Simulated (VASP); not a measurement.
Set up this calculation in VASP 6.6.1, as the native input.

```
Task                            : G0W0 quasiparticle levels
Functional                      : PBE
Potentials or basis             : VASP PAW PBE potentials, release 64 (Al_GW, Ga_d_GW, N_GW)
Cutoff                          : 500 eV
k mesh                          : 6 × 6 × 6
Occupations                     : gaussian, width 0.01 eV
Spin                            : no spin polarisation
Dipole correction               : no
GW scheme                       : G0W0
GW iterations                   : 1
Cutoff of the response function : 150
Frequency points                : 96
Empty bands                     : 46
Further INCAR settings          : ALGO = EVGW0; EDIFF = 1e-08; NBANDS = 59
```

AlGaN2:

```
Al Ga N
1.0
     1.46028    0.84309    4.77069
    -1.46028    0.84309    4.77069
     0.00000   -1.68618    4.77069
Al Ga N
1 1 2
Direct
  0.00000 0.00000 0.00000
  0.50000 0.50000 0.50000
  0.25340 0.25340 0.25340
  0.74660 0.74660 0.74660
```

These files were run (other wordings do the same):

POSCAR

```
AlGaN2
1.0
    1.4602772576      0.8430914677      4.7706944247
   -1.4602772576      0.8430914677      4.7706944247
    0.0000000000     -1.6861829355      4.7706944247
Al Ga N
1 1 2
Direct
    1.0000000000      0.0000000000      0.0000000000
    0.5000000000      0.5000000000      0.5000000000
    0.2534012781      0.2534012781      0.2534012781
    0.7465987219      0.7465987219      0.7465987219
```

INCAR.step1

```
PREC = Accurate ; ENCUT = 500
EDIFF = 1E-8 ; ISMEAR = 0
SIGMA = 0.01 ; LREAL = F
LASPH = T ; NELM = 60
ALGO = Normal ; LWAVE = T
LCHARG = F ; GGA = PE
```

INCAR.step2

```
PREC = Accurate ; ENCUT = 500
EDIFF = 1E-8 ; ISMEAR = 0
SIGMA = 0.01 ; LREAL = F
LASPH = T ; NELM = 1
ALGO = Exact ; LWAVE = T
LCHARG = F ; GGA = PE
NBANDS = 59 ; LOPTICS = T
ISTART = 1
```

INCAR.step3

```
PREC = Accurate ; ENCUT = 500
EDIFF = 1E-8 ; ISMEAR = 0
SIGMA = 0.01 ; LREAL = F
LASPH = T ; ALGO = EVGW0
LWAVE = F ; LCHARG = F
GGA = PE ; NELMGW = 1
NBANDS = 59 ; ENCUTGW = 150.0
NOMEGA = 96 ; PRECFOCK = Fast
ISTART = 1 ; NBANDSGW = 21
OMEGAMAX = 20
```

KPOINTS

```
Automatic mesh
0
Gamma
  6 6 6
```

Potentials or basis: VASP PAW PBE potentials, release 64 (Al_GW, Ga_d_GW, N_GW).

Launch:

```bash
$ cat potpaw_PBE.64/Al_GW/POTCAR potpaw_PBE.64/Ga_d_GW/POTCAR potpaw_PBE.64/N_GW/POTCAR > POTCAR
$ cp INCAR.step1 INCAR
$ mpirun -np 1 vasp_std > vasp.out
$ cp INCAR.step2 INCAR
$ mpirun -np 1 vasp_std > vasp.out
$ cp INCAR.step3 INCAR
$ mpirun -np 1 vasp_std > vasp.out
```

Results of the run:

The quasiparticle gap is 3.68 eV, the least direct quasiparticle gap is 4.20 eV and the band gap of the starting levels on the mesh is 2.44 eV. The least direct gap of the starting levels on the mesh is 2.89 eV.

Caveat: the k points lie up to 0.42 Å⁻¹ apart; bands, screening cutoff and mesh are small and nothing is extrapolated, so the quasiparticle values aren't converged.

Run time: 28 min on 1 thread of Intel(R) Xeon(R) 6975P-C (Granite Rapids) (shared host), peak memory 0.69 GiB.
